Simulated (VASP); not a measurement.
# Na4IN (P-6m2) in VASP: further runs

Runs on Na4IN. Level: PBE. Tasks: single point.

All numbers are computed with VASP 6.6.1; they aren't measurements. Logs are shortened: lines on timing, memory, paths and dates and some standing lists are left out, and cuts for length are marked.

## (1) The cell of the first run

The typed cell holds 6 atoms: a = 4.416 Å, b = 4.416 Å, c = 7.732 Å, α = 90.00°, β = 90.00°, γ = 120.00°.

The cell was built from a structure type or drawn by symmetry, and may not be a known phase.

## (2) Single point, PBE

File INCAR:

```
SYSTEM = Na4IN
PREC     = Accurate       ! precision mode
ENCUT    = 600            ! plane-wave cutoff, eV
EDIFF    = 1E-6           ! SCF threshold, eV
ISMEAR   = 0              ! smearing method
SIGMA    = 0.15           ! smearing width, eV
LREAL    = .FALSE.        ! projectors in reciprocal space
LASPH    = .TRUE.         ! aspherical terms in the spheres
NELM     = 120            ! most SCF steps
ALGO     = Normal         ! electronic algorithm
ISIF     = 2              ! what is computed and relaxed
LWAVE    = .FALSE.        ! write WAVECAR
LCHARG   = .TRUE.         ! write CHGCAR
GGA      = PE             ! functional
LELF     = .TRUE.         ! ELF
LVHAR    = .TRUE.       
NBANDS   = 29             ! bands
GGA_COMPAT= .FALSE.
```

File KPOINTS:

```
Automatic mesh
0
G
  3 3 2
  0 0 0
```

File POSCAR:

```
Na4IN
1.0
    4.4161869297      0.0000000000      0.0000000000
   -2.2080934649      3.8245300690      0.0000000000
    0.0000000000      0.0000000000      7.7322424416
Na I N
4 1 1
Direct
    0.6666666667      0.3333333333      0.1775056880
    0.6666666667      0.3333333333      0.8224943120
    0.3333333333      0.6666666667      0.1779995936
    0.3333333333      0.6666666667      0.8220004064
    0.0000000000      0.0000000000      0.5000000000
    0.0000000000      0.0000000000      0.0000000000
```

Potentials or basis: VASP PAW PBE potentials, release 64 (Na_pv, I, N).

Command:

```
$ cat potpaw_PBE.64/Na_pv/POTCAR potpaw_PBE.64/I/POTCAR potpaw_PBE.64/N/POTCAR > POTCAR
$ mpirun -np 1 vasp_std > vasp.out
```

OUTCAR:

```text
SYSTEM = Na4IN
   PREC = Accurate
   ENCUT = 600
   EDIFF = 1E-6
   ISMEAR = 0
   LREAL = .FALSE.
   LASPH = .TRUE.
   NELM = 120
   ISIF = 2
   GGA = PE

 ion  position               nearest neighbor table
   1  0.667  0.333  0.178-   3 2.55   3 2.55   3 2.55   2 2.75
   2  0.667  0.333  0.822-   4 2.55   4 2.55   4 2.55   1 2.75
   3  0.333  0.667  0.178-   1 2.55   1 2.55   1 2.55   4 2.75
   4  0.333  0.667  0.822-   2 2.55   2 2.55   2 2.55   3 2.75
   5  0.000  0.000  0.500-
   6  0.000  0.000  0.000-

  LATTYP: Found a hexagonal cell.
 ALAT       =     4.4161869297
 C/A-ratio  =     1.7508865826

  Lattice vectors:

 A1 = (   4.4161869297,   0.0000000000,   0.0000000000)
 A2 = (  -2.2080934649,   3.8245300690,   0.0000000000)
 A3 = (   0.0000000000,   0.0000000000,   7.7322424416)

Analysis of symmetry for initial positions (statically):
=====================================================================
 Subroutine PRICEL returns:
 Original cell was already a primitive cell.

 Routine SETGRP: Setting up the symmetry group for a
 hexagonal supercell.

 Subroutine GETGRP returns: Found 12 space group operations
 (whereof 12 operations were pure point group operations)
 out of a pool of 24 trial point group operations.

The static configuration has the point symmetry D_3h.

Analysis of symmetry for dynamics (positions and initial velocities):
=====================================================================
 Subroutine PRICEL returns:
 Original cell was already a primitive cell.

 Routine SETGRP: Setting up the symmetry group for a
 hexagonal supercell.

 Subroutine GETGRP returns: Found 12 space group operations
 (whereof 12 operations were pure point group operations)
 out of a pool of 24 trial point group operations.

The dynamic configuration has the point symmetry D_3h.

 Subroutine INISYM returns: Found 12 space group operations
 (whereof 12 operations are pure point group operations),
 and found     1 'primitive' translations

----------------------------------------------------------------------------------------

                                     Primitive cell

  volume of cell :     130.5963
[... 75 lines left out ...]
   LASPH  =      T    aspherical Exc in radial PAW
   ENCUT  =  600.0 eV  44.10 Ry    6.64 a.u.   8.82  8.82 15.44*2*pi/ulx,y,z
   NELM   =    120;   NELMIN=  2; NELMDL= -5     # of ELM steps
   EDIFF  = 0.1E-05   stopping-criterion for ELM
   LREAL  =      F    real-space projection
   EDIFFG = 0.1E-04   stopping-criterion for IOM
   NSW    =      0    number of steps for IOM
   IBRION =     -1    ionic relax: 0-MD 1-quasi-New 2-CG
   NFREE  =      0    steps in history (QN), initial steepest desc. (CG)
   ISIF   =      2    stress and relaxation
   ISYM   =      2    0-nonsym 1-usesym 2-fastsym
   POTIM  = 0.5000    time-step for ionic-motion
   TEBEG  =    0.0;   TEEND  =   0.0 temperature during run
   PSTRESS=    0.0 pullay stress
   NELECT =      40.0000    total number of electrons
   NUPDOWN=      -1.0000    fix difference up-down
   EMIN   =  10.00;   EMAX   =-10.00  energy-range for DOS
   EFERMI =   0.00;   METHOD = LEGACY
   ISMEAR =     0;   SIGMA  =   0.15  broadening in eV -4-tet -1-fermi 0-gaus
   EFERMI_NEDOS =   21; number of points for ismear=-14 and -15
   IALGO  =     38    algorithm
   IMIX   =      4    mixing-type and parameters
     AMIX     =   0.40;   BMIX     =  1.00
     AMIX_MAG =   1.60;   BMIX_MAG =  1.00
  volume/ion in A,a.u.               =      21.77       146.88
  Fermi-wavevector in a.u.,A,eV,Ry     =   1.103531  2.085371 16.568909  1.217780
  Thomas-Fermi vector in A             =   2.239990
   LORBIT       =      0    0 simple, 1 ext, 2 COOP (PROOUT), +10 PAW based schemes
   GGA     = PE    functional components
   LHFCALC =     F    Hartree Fock is set to
   AEXX    =    0.0000 exact exchange contribution
   IVDW    =     0    specifies the selected vdW correction
   LEPSILON=     F    determine dielectric tensor
   LRPA    =     F    only Hartree local field effects (RPA)
 non-spin polarized calculation
 Gauss-broadening in eV      SIGMA  =   0.15
  energy-cutoff  :      600.00
  volume of cell :      130.60
 maximum number of plane-waves:      4389
 NGX is ok and might be reduce to    36
   NGX = 17   NGY = 17   NGZ = 31

 number of electron      40.0000013 magnetization

 Free energy of the ion-electron system (eV)
  ---------------------------------------------------
  ext. energy  EPLUGINS =         0.00000000
  ---------------------------------------------------
  free energy    TOTEN  =       -14.13978476 eV

  energy without entropy =      -14.12289035  energy(sigma->0) =      -14.13133756

 E-fermi :   3.1825     XC(G=0):  -8.3820

 val. band max:        3.1382997132   @ k =   0.3333   0.3333   0.0000
 cond. band min:       3.9173955944   @ k =   0.0000   0.0000   0.5000
 fundamental gap:      0.7790958812
 Fermi energy:         3.1825065570

 k-point     1 :       0.0000    0.0000    0.0000
  band No.  band energies     occupation
      1     -22.3839      2.00000
      2     -22.3839      2.00000
      3     -22.3615      2.00000
      4     -22.3615      2.00000
      5     -22.3118      2.00000
      6     -22.1902      2.00000
[... 181 lines left out ...]
     28       8.7785      0.00000
     29       9.5663      0.00000

------------------------ aborting loop because EDIFF is reached ----------------------------------------

  FORCE on cell =-STRESS in cart. coord.  units (eV):
  Direction    XX          YY          ZZ          XY          YZ          ZX
  --------------------------------------------------------------------------------------
  -------------------------------------------------------------------------------------
  Total        0.1183712      0.1183712     -0.1689714     -0.0000000     -0.0000000     -0.0000000
  in kB        1.4521978      1.4521978     -2.0729687     -0.0000000     -0.0000000     -0.0000000
  external PRESSURE =       0.2771423 kB  Pullay stress =       0.0000000 kB

 VOLUME and BASIS-vectors are now :
 -----------------------------------------------------------------------------
  energy-cutoff  :      600.00
  volume of cell :      130.60
      direct lattice vectors                 reciprocal lattice vectors
     4.416186930  0.000000000  0.000000000     0.226439690  0.130735016  0.000000000
    -2.208093465  3.824530069  0.000000000     0.000000000  0.261470032  0.000000000
     0.000000000  0.000000000  7.732242442     0.000000000  0.000000000  0.129328588

 POSITION                                       TOTAL-FORCE (eV/Angst)
 -----------------------------------------------------------------------------------
      2.20809      1.27484      1.37252         0.000000      0.000000     -0.055814
      2.20809      1.27484      6.35973         0.000000      0.000000      0.055814
     -0.00000      2.54969      1.37634        -0.000000      0.000000     -0.058105
     -0.00000      2.54969      6.35591        -0.000000     -0.000000      0.058105
      0.00000      0.00000      3.86612        -0.000000     -0.000000      0.000000
      0.00000      0.00000      0.00000        -0.000000     -0.000000      0.000000
 -----------------------------------------------------------------------------------
    total drift:                               -0.000000      0.000000      0.000000

  FREE ENERGIE OF THE ION-ELECTRON SYSTEM (eV)
  ---------------------------------------------------
  free  energy   TOTEN  =       -14.1397847608 eV

  energy  without entropy=      -14.1228903531  energy(sigma->0) =      -14.13133756
```

stdout:

```text
POSCAR found type information on POSCAR NaI N
 POSCAR found :  3 types and       6 ions
 scaLAPACK will be used
 LDA part: xc-table for (Slater+PW92), standard interpolation
 POSCAR, INCAR and KPOINTS ok, starting setup
 FFT: planning ... GRIDC
 FFT: planning ... GRID_SOFT
 FFT: planning ... GRID
 WAVECAR not read
 entering main loop
```

Wall time 19 s (1 thread of Intel Xeon 6975P-C (Granite Rapids), shared host); peak memory 0.27 GiB.

What came out:

```yaml
Free_energy: -14.1398 eV
Pressure: 0.0 GPa
Largest_force: 0.058 eV/Å
Band_gap_on_the_k_mesh: zero (bands 20 and 21 overlap by 0.18 eV)
```

Forces on the atoms (eV/Å):
```
Na   0.000  0.000 -0.056
Na   0.000  0.000  0.056
Na   0.000  0.000 -0.058
Na   0.000  0.000  0.058
I    0.000  0.000  0.000
N    0.000  0.000  0.000
```

Levels at points of the mesh, in eV from the Fermi level:
| k point | band 16 | band 17 | band 18 | band 19 | band 20 | band 21 | band 22 | band 23 | band 24 | band 25 |
| --- | --- | --- | --- | --- | --- | --- | --- | --- | --- | --- |
| (0.00, 0.00, 0.00) | -2.71 | -2.71 | -0.50 | -0.41 | -0.23 | -0.23 | 2.41 | 3.82 | 4.78 | 4.95 |
| (0.00, 0.00, 0.50) | -2.70 | -2.70 | -1.55 | -0.25 | -0.25 | 0.73 | 1.42 | 4.69 | 5.12 | 5.12 |

Caveat: the k points lie up to 0.55 Å⁻¹ apart; spin-orbit coupling is left out, which moves the levels of the heavy elements.

## (3) Single point, PBE

File INCAR:

```
SYSTEM = Na4IN
PREC = Accurate
ENCUT = 600
EDIFF = 1E-6
ISMEAR = 0
SIGMA = 0.15
LREAL = .FALSE.
LASPH = .TRUE.
NELM = 120
ALGO = Normal
ISIF = 2
LWAVE = .FALSE.
LCHARG = .FALSE.
GGA = PE
NBANDS = 29
GGA_COMPAT = .FALSE.
```

KPOINTS is that of step 2.

File POSCAR:

```
Na4IN
1.0
    4.4204446915      0.0000000000      0.0000000000
   -2.2102223457      3.8282173988      0.0000000000
    0.0000000000      0.0000000000      7.7315708746
Na I N
4 1 1
Direct
    0.3333333333      0.6666666667      0.3239356033
    0.6666666667      0.3333333333      0.6768006607
    0.3333333333      0.6666666667      0.6760643967
    0.6666666667      0.3333333333      0.3231993393
    0.0000000000      0.0000000000      0.0000000000
    0.0000000000      0.0000000000      0.5000000000
```

Potentials or basis: VASP PAW PBE potentials, release 64 (Na_pv, I, N).

Command:

```
$ cat potpaw_PBE.64/Na_pv/POTCAR potpaw_PBE.64/I/POTCAR potpaw_PBE.64/N/POTCAR > POTCAR
$ mpirun -np 1 vasp_std > vasp.out
```

It took 17 s on 1 thread of Intel Xeon 6975P-C (Granite Rapids), shared host; peak memory 0.27 GiB.

Results (log left out):

| Item | Value |
| --- | --- |
| Free energy | -14.1412 eV |
| Pressure | 0.0 GPa |
| Largest force | 0.005 eV/Å |
| Band gap on the k mesh | zero (bands 20 and 21 overlap by 0.20 eV) |

Forces on the atoms (eV/Å):
```
Na   0.000  0.000  0.001
Na   0.000  0.000 -0.005
Na   0.000  0.000 -0.001
Na   0.000  0.000  0.005
I    0.000  0.000  0.000
N    0.000  0.000  0.000
```

Levels at points of the mesh, in eV from the Fermi level:
```csv
k point,band 17,band 18,band 19,band 20,band 21,band 22,band 23,band 24
"(0.00, 0.00, 0.00)",-2.66,-0.50,-0.40,-0.25,-0.25,2.43,3.82,4.81
"(0.00, 0.00, 0.50)",-2.66,-1.55,-0.28,-0.28,0.72,1.44,4.72,5.16
```

Caveat: the k points lie up to 0.55 Å⁻¹ apart; spin-orbit coupling is left out, which moves the levels of the heavy elements.
